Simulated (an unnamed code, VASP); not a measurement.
# NbSi2: VASP beside the unnamed code

INCAR

```
PREC = Accurate
ENCUT = 600
EDIFF = 1E-6
ISMEAR = 0
SIGMA = 0.1
LREAL = F
LASPH = T
NELM = 100
ALGO = Fast
ISIF = 3
LWAVE = F
LCHARG = F
GGA = PE
IBRION = 2
NSW = 100
EDIFFG = -0.01
```

File KPOINTS:

```
regular mesh
0
Gamma
  10 10 8
```

POSCAR

```
NbSi2
1.0
    4.4517294153     -2.1714109593      0.0000000000
    4.4517294153      2.1714109593      0.0000000000
   -1.4175226346      0.0000000000      4.7533069378
Nb Si
2 4
Direct
    0.4034824155      0.4034824155      0.4212270580
    0.1672632521      0.1672632521      0.8205594162
    0.4988226586      0.4988226586      0.9639051782
    0.7835988986      0.7835988986      0.1180270846
    0.8206272573      0.8206272573      0.6457159912
    0.0763191893      0.0763191893      0.2805652718
```

Input for the unnamed code:

```yaml
crystal:
  lattice:
    - [4.4517294153, -2.1714109593, 0.0]
    - [4.4517294153, 2.1714109593, 0.0]
    - [-1.4175226346, 0.0, 4.7533069378]
  atoms:
    - { symbol: Nb, position: [0.4034824155, 0.4034824155, 0.421227058] }
    - { symbol: Nb, position: [0.1672632521, 0.1672632521, 0.8205594162] }
    - { symbol: Si, position: [0.4988226586, 0.4988226586, 0.9639051782] }
    - { symbol: Si, position: [0.7835988986, 0.7835988986, 0.1180270846] }
    - { symbol: Si, position: [0.8206272573, 0.8206272573, 0.6457159912] }
    - { symbol: Si, position: [0.0763191893, 0.0763191893, 0.2805652718] }
basis:
  ecutwfc: 420
kpoints:
  mp_grid: { grid: [10, 10, 8] }
hamiltonian:
  xc: pbe
scf:
  occupations: { method: gaussian, width: 0.1 }
output:
  forces: true
  stress: true
  eigenvalues: true
relax:
  adjacent_minimum: "off"
  f_tol: 0.01
  max_steps: 80
  cell: { stress_tol: 0.05 }
```

Alike in both runs: task relaxation of cell and atoms; functional PBE; k mesh 10 × 10 × 8; occupations gaussian, width 0.1 eV; no spin polarisation.

|  | VASP | unnamed code |
| --- | --- | --- |
| version | VASP 6.6.1 | unnamed code |
| potentials or method | VASP PAW PBE potentials, release 64 (Nb_sv, Si) | scalar-relativistic, plane waves, PAW |
| plane-wave cutoff (eV) | 600 | 420 |
| valence electrons in the cell | 42 | 42 |

VASP gave:

```
gap on the k mesh at the Fermi level, each at its own relaxed structure (eV)  : none
relaxed volume (Å³/atom)                                                      : 15.29
relaxed length of the cell vector where the two differ most in proportion (Å) : 4.949
```

Q: Which values does the unnamed code return?

A: gap on the k mesh at the Fermi level, each at its own relaxed structure (eV): none; relaxed volume (Å³/atom): 15.31; relaxed length of the cell vector where the two differ most in proportion (Å): 4.952.

A gap of «none» marks a metal or a gap that the smearing closes.

Cost of the runs:

- unnamed code: 199 s of wall time on 1 thread of an Arm Neoverse V2, started by `dft run input.yaml --threads 1 --pin off --max-ram 2560MiB --backend cpu --events-out ev --progress --plain --runs-dir out`.

Each run was timed once on a host shared with other jobs, which can slow it. The unnamed code's time covers its whole relaxation, of 4 steps. The unnamed code was a development build. These times show the scale of the cost.
